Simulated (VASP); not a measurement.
**Li3SiN2: single point with PBE**

Crystal: Li3SiN2.

```
Li Si N
1.0
     4.21493    0.00000    0.00000
     0.00000    4.21493    0.00000
     0.00000    0.00000    4.70316
Li Si N
3 1 2
Direct
  0.50000 0.50000 0.50000
  0.00000 0.50000 0.50000
  0.50000 0.00000 0.50000
  0.00000 0.00000 0.00000
  0.00000 0.00000 0.50000
  0.50000 0.50000 0.00000
```

The cell was generated, and may not be a known phase.

* Program: VASP 6.6.1
* Task: single point
* Functional: PBE
* Potentials or basis: VASP PAW PBE potentials, release 64 (Li_sv, Si, N)
* Cutoff: 520 eV
* k mesh: 4 × 4 × 4
* Occupations: gaussian, width 0.1 eV
* Spin: collinear spin, ferromagnetic start
* Starting moments: [0.0, 0.0, 0.0, 0.0, 1.0, 1.0] μB

```yaml
Net_moment: 0.00 μB per cell
Valence_electrons_inside_the_program's_atomic_spheres: Li 2.08, 2.09 (each value once); Si 1.36; N 3.52, 3.37
```

Levels at points of the mesh, in eV from the Fermi level:
Spin up:
| k point | band 8 | band 9 | band 10 | band 11 | band 12 | band 13 | band 14 | band 15 |
| --- | --- | --- | --- | --- | --- | --- | --- | --- |
| (0.00, 0.00, 0.00) | -2.75 | -2.75 | -0.77 | -0.22 | -0.22 | 3.18 | 3.86 | 3.86 |
| (0.50, 0.00, 0.00) | -2.59 | -2.14 | -1.22 | -0.43 | 0.31 | 1.71 | 2.79 | 4.36 |
| (0.50, 0.50, 0.00) | -3.37 | -3.37 | -0.92 | -0.47 | -0.47 | 2.27 | 3.86 | 3.86 |
| (0.00, 0.00, 0.50) | -2.21 | -1.50 | -0.91 | -0.91 | 0.69 | 3.16 | 3.32 | 3.32 |
| (0.50, 0.00, 0.50) | -1.86 | -0.56 | -0.18 | -0.12 | 0.08 | 1.63 | 1.81 | 2.31 |
| (0.50, 0.50, 0.50) | -2.42 | -2.05 | -2.05 | -1.33 | 0.91 | 3.28 | 3.28 | 3.40 |
Spin down:
```csv
k point,band 8,band 9,band 10,band 11,band 12,band 13,band 14,band 15
"(0.00, 0.00, 0.00)",-2.75,-2.75,-0.77,-0.22,-0.22,3.18,3.86,3.86
"(0.50, 0.00, 0.00)",-2.59,-2.14,-1.22,-0.43,0.31,1.71,2.79,4.36
"(0.50, 0.50, 0.00)",-3.37,-3.37,-0.92,-0.47,-0.47,2.27,3.86,3.86
"(0.00, 0.00, 0.50)",-2.21,-1.50,-0.91,-0.91,0.69,3.16,3.32,3.32
"(0.50, 0.00, 0.50)",-1.86,-0.56,-0.18,-0.12,0.08,1.63,1.81,2.31
"(0.50, 0.50, 0.50)",-2.42,-2.05,-2.05,-1.33,0.91,3.28,3.28,3.40
```

Run time: 38 s on 1 thread of Intel(R) Xeon(R) Platinum 8559C (Emerald Rapids), on a shared host, peak memory 0.23 GiB.

Caveat: the k points lie up to 0.37 Å⁻¹ apart.
